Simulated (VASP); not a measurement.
Write the native input for VASP 6.6.1 that does the following.

```
Task                   : single point
Functional             : LDA
Potentials or basis    : VASP PAW LDA potentials, release 64 (Cu, Al)
Cutoff                 : 520 eV
k mesh                 : 4 × 4 × 4
Occupations            : methfessel-paxton, width 0.1 eV
Spin                   : no spin polarisation
Dipole correction      : no
Further INCAR settings : ALGO = Normal; EDIFF = 1e-06; NBANDS = 62
```

The structure of Al25Cu (a cell with a defect) lies in POSCAR:

```
Al25Cu
1.0
    0.0000000000      5.9741154259      5.9741154259
    5.9741154259      0.0000000000      5.9741154259
    5.9741154259      5.9741154259      0.0000000000
Cu Al
1 25
Direct
    0.0000000000      0.0000000000      0.1666666667
    0.0000000000      0.0000000000      0.6666666667
    0.0094040915      0.3359005865     -0.0059856723
    0.0036167234      0.3299698979      0.3317526424
    0.0036167234      0.3299698979      0.6679940697
   -0.0036167234      0.6700301021      0.0015806910
   -0.0094040915      0.6640994135      0.3393190057
   -0.0036167234      0.6700301021      0.6653392636
    0.3359005865      0.0094040915     -0.0059856723
    0.3299698979      0.0036167234      0.3317526424
    0.3299698979      0.0036167234      0.6679940697
    0.3401740407      0.3401740407     -0.0054427331
    0.3428905993      0.3428905993      0.3237760674
    0.3401740407      0.3401740407      0.6584279851
    0.3143558010      0.6856441990      0.0021411474
    0.3143558010      0.6856441990      0.3311921860
    0.3312406987      0.6687593013      0.6666666667
    0.6700301021     -0.0036167234      0.0015806910
    0.6640994135     -0.0094040915      0.3393190057
    0.6700301021     -0.0036167234      0.6653392636
    0.6856441990      0.3143558010      0.0021411474
    0.6856441990      0.3143558010      0.3311921860
    0.6687593013      0.3312406987      0.6666666667
    0.6571094007      0.6571094007      0.0095572660
    0.6598259593      0.6598259593      0.3387760665
    0.6598259593      0.6598259593      0.6749053482
```

These files were run (other wordings do the same):

INCAR

```
SYSTEM = Al25Cu
PREC = Accurate ; ENCUT = 520
EDIFF = 1E-6 ; ISMEAR = 1
SIGMA = 0.1 ; LREAL = .False.
LASPH = .True. ; NELM = 120
ALGO = Normal ; ISIF = 2
LWAVE = .False. ; LCHARG = .True.
LELF = .True. ; LVHAR = .True.
NBANDS = 62 ; GGA_COMPAT = .False.
```

KPOINTS

```
regular mesh
0
Gamma
  4 4 4
  0 0 0
```

Potentials or basis: VASP PAW LDA potentials, release 64 (Cu, Al).

Launch:

```console
$ cat potpaw_LDA.64/Cu/POTCAR potpaw_LDA.64/Al/POTCAR > POTCAR
$ mpirun -np 1 vasp_std > vasp.out
```

Results of the run:

```yaml
Pressure: -1.2 GPa
Largest_force: 0.028 eV/Å
Band_gap_on_the_k_mesh: zero (bands 43 and 44 overlap by 0.58 eV)
```

It took 37 min on 1 thread of Oxide Virtual Turin-like Processor, with other jobs on the host, peak memory 0.59 GiB.
